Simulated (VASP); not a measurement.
# InSe (P-6m2) in VASP: single point with r2SCAN

Aim: the single point of InSe with r2SCAN.

All numbers are computed with VASP 6.6.1; they aren't measurements. Logs are shortened: lines on timing, memory, paths and dates and some standing lists are left out, and cuts for length are marked.

### 1 The cell of the first run

The structure is hexagonal, space group P-6m2 (No. 187). The conventional cell has a = 4.036 Å, b = 4.036 Å, c = 16.622 Å, α = 90.00°, β = 90.00°, γ = 120.00°. Within 3.5 Å of In (site symmetry 3m) lie 3 Se at 2.66 Å and 1 In at 2.79 Å. Within 3.5 Å of In (site symmetry 3m) lie 3 Se at 2.66 Å and 1 In at 2.79 Å. Within 3.5 Å of Se (site symmetry 3m) lie 3 In at 2.66 Å. Within 3.5 Å of Se (site symmetry 3m) lie 3 In at 2.66 Å.

### 2 Single point, r2SCAN

The input, POSCAR:

```
InSe
1.0
    4.0355976621      0.0000000000      0.0000000000
   -2.0177988311      3.4949300948      0.0000000000
    0.0000000000      0.0000000000     16.6223615790
In Se
4 4
Direct
    0.0000000000      0.0000000000      0.5840230059
    0.0000000000      0.0000000000      0.4159769941
    0.3333333333      0.6666666667      0.9159831805
    0.3333333333      0.6666666667      0.0840168195
    0.6666666667      0.3333333333      0.8386571915
    0.6666666667      0.3333333333      0.1613428085
    0.3333333333      0.6666666667      0.6612619172
    0.3333333333      0.6666666667      0.3387380828
```

The input, INCAR.step1:

```
ALGO = Normal ; EDIFF = 1E-5
ENCUT = 550 ; GGA = PE
GGA_COMPAT = F ; ISMEAR = 0
LASPH = T ; LCHARG = F
LREAL = F ; LWAVE = T
NBANDS = 48 ; NELM = 120
PREC = Accurate ; SIGMA = 0.01
```

The input, INCAR.step2:

```
ALGO = Normal ; EDIFF = 1E-6
ENCUT = 550 ; GGA_COMPAT = F
ISIF = 2 ; ISMEAR = 0
ISTART = 1 ; LASPH = T
LCHARG = T ; LELF = T
LMIXTAU = T ; LREAL = F
LVHAR = T ; LWAVE = F
METAGGA = R2SCAN ; NBANDS = 48
NELM = 120 ; PREC = Accurate
SIGMA = 0.01
```

The input, KPOINTS:

```
k-points
0
Gamma
  12 12 2
```

Potentials or basis: VASP PAW PBE potentials, release 64 (In_d, Se).

The run is started by

```console
cat potpaw_PBE.64/In_d/POTCAR potpaw_PBE.64/Se/POTCAR > POTCAR
cp INCAR.step1 INCAR
mpirun -np 1 vasp_std > vasp.out
cp INCAR.step2 INCAR
mpirun -np 1 vasp_std > vasp.out
```

OUTCAR:

```text
EDIFF = 1E-6
   ENCUT = 550
   ISIF = 2
   ISMEAR = 0
   ISTART = 1
   LASPH = T
   LREAL = F
   METAGGA = R2SCAN
   NELM = 120
   PREC = Accurate

 ion  position               nearest neighbor table
   1  0.000  0.000  0.584-   7 2.66   7 2.66   7 2.66   2 2.79
   2  0.000  0.000  0.416-   8 2.66   8 2.66   8 2.66   1 2.79
   3  0.333  0.667  0.916-   5 2.66   5 2.66   5 2.66   4 2.79
   4  0.333  0.667  0.084-   6 2.66   6 2.66   6 2.66   3 2.79
   5  0.667  0.333  0.839-   3 2.66   3 2.66   3 2.66
   6  0.667  0.333  0.161-   4 2.66   4 2.66   4 2.66
   7  0.333  0.667  0.661-   1 2.66   1 2.66   1 2.66
   8  0.333  0.667  0.339-   2 2.66   2 2.66   2 2.66

  LATTYP: Found a hexagonal cell.
 ALAT       =     4.0355976621
 C/A-ratio  =     4.1189342870

  Lattice vectors:

 A1 = (   4.0355976621,   0.0000000000,   0.0000000000)
 A2 = (  -2.0177988311,   3.4949300948,   0.0000000000)
 A3 = (   0.0000000000,   0.0000000000,  16.6223615790)

Analysis of symmetry for initial positions (statically):
=====================================================================
 Subroutine PRICEL returns:
 Original cell was already a primitive cell.

 Routine SETGRP: Setting up the symmetry group for a
 hexagonal supercell.

 Subroutine GETGRP returns: Found 12 space group operations
 (whereof 12 operations were pure point group operations)
 out of a pool of 24 trial point group operations.

The static configuration has the point symmetry D_3h.

Analysis of symmetry for dynamics (positions and initial velocities):
=====================================================================
 Subroutine PRICEL returns:
 Original cell was already a primitive cell.

 Routine SETGRP: Setting up the symmetry group for a
 hexagonal supercell.

 Subroutine GETGRP returns: Found 12 space group operations
 (whereof 12 operations were pure point group operations)
 out of a pool of 24 trial point group operations.

The dynamic configuration has the point symmetry D_3h.

 Subroutine INISYM returns: Found 12 space group operations
 (whereof 12 operations are pure point group operations),
 and found     1 'primitive' translations

----------------------------------------------------------------------------------------

                                     Primitive cell

  volume of cell :     234.4440

  direct lattice vectors                    reciprocal lattice vectors
     4.035597662  0.000000000  0.000000000     0.247794771  0.143064378  0.000000000
    -2.017798831  3.494930095  0.000000000     0.000000000  0.286128756  0.000000000
     0.000000000  0.000000000 16.622361579     0.000000000  0.000000000  0.060159923

  length of vectors
     4.035597662  4.035597662 16.622361579     0.286128756  0.286128756  0.060159923

  position of ions in fractional coordinates (direct lattice)
     0.000000000  0.000000000  0.584023006
     0.000000000  0.000000000  0.415976994
     0.333333333  0.666666667  0.915983180
     0.333333333  0.666666667  0.084016820
     0.666666667  0.333333333  0.838657191
     0.666666667  0.333333333  0.161342809
     0.333333333  0.666666667  0.661261917
     0.333333333  0.666666667  0.338738083

  ion indices of the primitive-cell ions
   primitive index   ion index
                 1           1
                 2           2
                 3           3
                 4           4
                 5           5
                 6           6
                 7           7
                 8           8

----------------------------------------------------------------------------------------

 KPOINTS: k-points

Automatic generation of k-mesh.
 Grid dimensions read from file:
 generate k-points for:   12   12    2

 Generating k-lattice:

  Cartesian coordinates                     Fractional coordinates (reciprocal lattice)
     0.020649564  0.011922031  0.000000000     0.083333333 -0.000000000  0.000000000
     0.000000000  0.023844063  0.000000000     0.000000000  0.083333333  0.000000000
     0.000000000  0.000000000  0.030079962     0.000000000  0.000000000  0.500000000

  Length of vectors
     0.023844063  0.023844063  0.030079962

  Shift w.r.t. Gamma in fractional coordinates (k-lattice)
     0.000000000  0.000000000  0.000000000

 Subroutine IBZKPT returns following result:
 ===========================================

 Found     38 irreducible k-points:

 Following reciprocal coordinates:
            Coordinates               Weight
  0.000000  0.000000  0.000000      1.000000
  0.083333  0.000000  0.000000      6.000000
  0.166667  0.000000  0.000000      6.000000
  0.250000  0.000000  0.000000      6.000000
  0.333333 -0.000000  0.000000      6.000000
  0.416667  0.000000  0.000000      6.000000
[... 16 lines left out ...]
  0.250000  0.000000  0.500000      6.000000
  0.333333 -0.000000  0.500000      6.000000
 [... further k-points ...]
   k-points           NKPTS =     38   k-points in BZ     NKDIM =     38   number of bands    NBANDS=     48
   number of dos      NEDOS =    301   number of ions     NIONS =      8
   total plane-waves  NPLWV = 131072
   dimension x,y,z NGX =    32 NGY =   32 NGZ =  128
   dimension x,y,z NGXF=    64 NGYF=   64 NGZF=  256
   ions per type =               4   4
   NGX,Y,Z   is equivalent  to a cutoff of  13.18, 13.18, 12.80 a.u.
   NGXF,Y,Z  is equivalent  to a cutoff of  26.36, 26.36, 25.60 a.u.
 SYSTEM =  unknown system
   PREC   = accura    normal or accurate (medium, high low for compatibility)
   ISTART =      1    job   : 0-new  1-cont  2-samecut
   ICHARG =      0    charge: 1-file 2-atom 10-const
   ISPIN  =      1    spin polarized calculation?
   LNONCOLLINEAR =      F non collinear calculations
   LSORBIT =      F    spin-orbit coupling
   LASPH  =      T    aspherical Exc in radial PAW
   ENCUT  =  550.0 eV  40.42 Ry    6.36 a.u.   7.72  7.72 31.79*2*pi/ulx,y,z
   NELM   =    120;   NELMIN=  2; NELMDL=  0     # of ELM steps
   EDIFF  = 0.1E-05   stopping-criterion for ELM
   LREAL  =      F    real-space projection
   EDIFFG = 0.1E-04   stopping-criterion for IOM
   NSW    =      0    number of steps for IOM
   IBRION =     -1    ionic relax: 0-MD 1-quasi-New 2-CG
   NFREE  =      0    steps in history (QN), initial steepest desc. (CG)
   ISIF   =      2    stress and relaxation
   ISYM   =      2    0-nonsym 1-usesym 2-fastsym
   POTIM  = 0.5000    time-step for ionic-motion
   TEBEG  =    0.0;   TEEND  =   0.0 temperature during run
   PSTRESS=    0.0 pullay stress
   NELECT =      76.0000    total number of electrons
   NUPDOWN=      -1.0000    fix difference up-down
   EMIN   =  10.00;   EMAX   =-10.00  energy-range for DOS
   EFERMI =   0.00;   METHOD = LEGACY
   ISMEAR =     0;   SIGMA  =   0.01  broadening in eV -4-tet -1-fermi 0-gaus
   EFERMI_NEDOS =   21; number of points for ismear=-14 and -15
   IALGO  =     38    algorithm
   IMIX   =      4    mixing-type and parameters
     AMIX     =   0.40;   BMIX     =  1.00
     AMIX_MAG =   1.60;   BMIX_MAG =  1.00
  volume/ion in A,a.u.               =      29.31       197.76
  Fermi-wavevector in a.u.,A,eV,Ry     =   1.124604  2.125194 17.207756  1.264734
  Thomas-Fermi vector in A             =   2.261277
   LORBIT       =      0    0 simple, 1 ext, 2 COOP (PROOUT), +10 PAW based schemes
   METAGGA = R2SCAN    functional components
   LHFCALC =     F    Hartree Fock is set to
   AEXX    =    0.0000 exact exchange contribution
   IVDW    =     0    specifies the selected vdW correction
   LEPSILON=     F    determine dielectric tensor
   LRPA    =     F    only Hartree local field effects (RPA)
 non-spin polarized calculation
 Gauss-broadening in eV      SIGMA  =   0.01
  energy-cutoff  :      550.00
  volume of cell :      234.44
 maximum number of plane-waves:      6945
 NGX is ok and might be reduce to    32

 number of electron      76.0000008 magnetization

 Free energy of the ion-electron system (eV)
  ---------------------------------------------------
  ext. energy  EPLUGINS =         0.00000000
  ---------------------------------------------------
  free energy    TOTEN  =      -152.90762114 eV

  energy without entropy =     -152.90762114  energy(sigma->0) =     -152.90762114

 E-fermi :   3.9568     XC(G=0):  -9.4478

 val. band max:        3.9105813391   @ k =   0.0000   0.0000   0.0000
 cond. band min:       4.6180679378   @ k =   0.0000   0.0000   0.0000
 fundamental gap:      0.7074865987
 Fermi energy:         3.9568492519

 k-point     1 :       0.0000    0.0000    0.0000
  band No.  band energies     occupation
      1     -11.4427      2.00000
      2     -11.4356      2.00000
      3     -11.2545      2.00000
      4     -11.2545      2.00000
      5     -11.2475      2.00000
      6     -11.2475      2.00000
[... 40 lines left out ...]
     47       9.4581      0.00000
     48       9.7375      0.00000

 k-point     2 :       0.0833    0.0000    0.0000
  band No.  band energies     occupation
      1     -11.4429      2.00000
      2     -11.4359      2.00000
      3     -11.2810      2.00000
      4     -11.2728      2.00000
      5     -11.2532      2.00000
      6     -11.2461      2.00000
[... 40 lines left out ...]
     47       9.2977      0.00000
     48       9.5855      0.00000

 k-point     3 :       0.1667    0.0000    0.0000
  band No.  band energies     occupation
      1     -11.4490      2.00000
      2     -11.4420      2.00000
      3     -11.3383      2.00000
      4     -11.3259      2.00000
      5     -11.2735      2.00000
      6     -11.2581      2.00000
[... 1060 lines left out ...]
     47       8.7075      0.00000
     48       8.7148      0.00000

 k-point    24 :       0.3333   -0.0000    0.5000
  band No.  band energies     occupation
      1     -11.5261      2.00000
      2     -11.5208      2.00000
      3     -11.4115      2.00000
      4     -11.4075      2.00000
      5     -11.3810      2.00000
      6     -11.3743      2.00000
[... 40 lines left out ...]
     47       8.6836      0.00000
     48       8.6905      0.00000

 [... further k-points ...]

------------------------ aborting loop because EDIFF is reached ----------------------------------------

  FORCE on cell =-STRESS in cart. coord.  units (eV):
  Direction    XX          YY          ZZ          XY          YZ          ZX
  --------------------------------------------------------------------------------------
  -------------------------------------------------------------------------------------
  Total        0.0941758      0.0941758      0.4407560     -0.0000000      0.0000000      0.0000000
  in kB        0.6435923      0.6435923      3.0121026     -0.0000000      0.0000000      0.0000000
  external PRESSURE =       1.4330958 kB  Pullay stress =       0.0000000 kB

 VOLUME and BASIS-vectors are now :
 -----------------------------------------------------------------------------
  energy-cutoff  :      550.00
  volume of cell :      234.44
      direct lattice vectors                 reciprocal lattice vectors
     4.035597662  0.000000000  0.000000000     0.247794771  0.143064378  0.000000000
    -2.017798831  3.494930095  0.000000000     0.000000000  0.286128756  0.000000000
     0.000000000  0.000000000 16.622361579     0.000000000  0.000000000  0.060159923

 POSITION                                       TOTAL-FORCE (eV/Angst)
 -----------------------------------------------------------------------------------
      0.00000      0.00000      9.70784        -0.000000     -0.000000      0.125667
      0.00000      0.00000      6.91452        -0.000000     -0.000000     -0.125667
     -0.00000      2.32995     15.22580        -0.000000      0.000000     -0.129285
     -0.00000      2.32995      1.39656        -0.000000      0.000000      0.129285
      2.01780      1.16498     13.94046        -0.000000     -0.000000      0.246467
      2.01780      1.16498      2.68190        -0.000000     -0.000000     -0.246467
     -0.00000      2.32995     10.99173         0.000000      0.000000     -0.245255
     -0.00000      2.32995      5.63063         0.000000     -0.000000      0.245255
 -----------------------------------------------------------------------------------
    total drift:                               -0.000000      0.000000     -0.000000

  FREE ENERGIE OF THE ION-ELECTRON SYSTEM (eV)
  ---------------------------------------------------
  free  energy   TOTEN  =      -152.9076211434 eV

  energy  without entropy=     -152.9076211434  energy(sigma->0) =     -152.90762114
```

It took 24 min on 1 thread of Intel Xeon 6975P-C (Granite Rapids), shared host; peak memory 0.6 GiB.

What came out:

| Item | Value |
| --- | --- |
| Free energy | -152.9076 eV |
| Pressure | 0.1 GPa |
| Largest force | 0.246 eV/Å |
| Band gap on the k mesh | 0.71 eV |

Forces in eV/Å, atoms in the order of the input:
```
In   0.000  0.000  0.126
In   0.000  0.000 -0.126
In   0.000  0.000 -0.129
In   0.000  0.000  0.129
Se   0.000  0.000  0.246
Se   0.000  0.000 -0.246
Se   0.000  0.000 -0.245
Se   0.000  0.000  0.245
```

Caveat: the PAW data sets were made with another functional, which shifts forces and pressure a little; spin-orbit coupling is left out, which moves the levels of the heavy elements. A k mesh can miss the band edges.
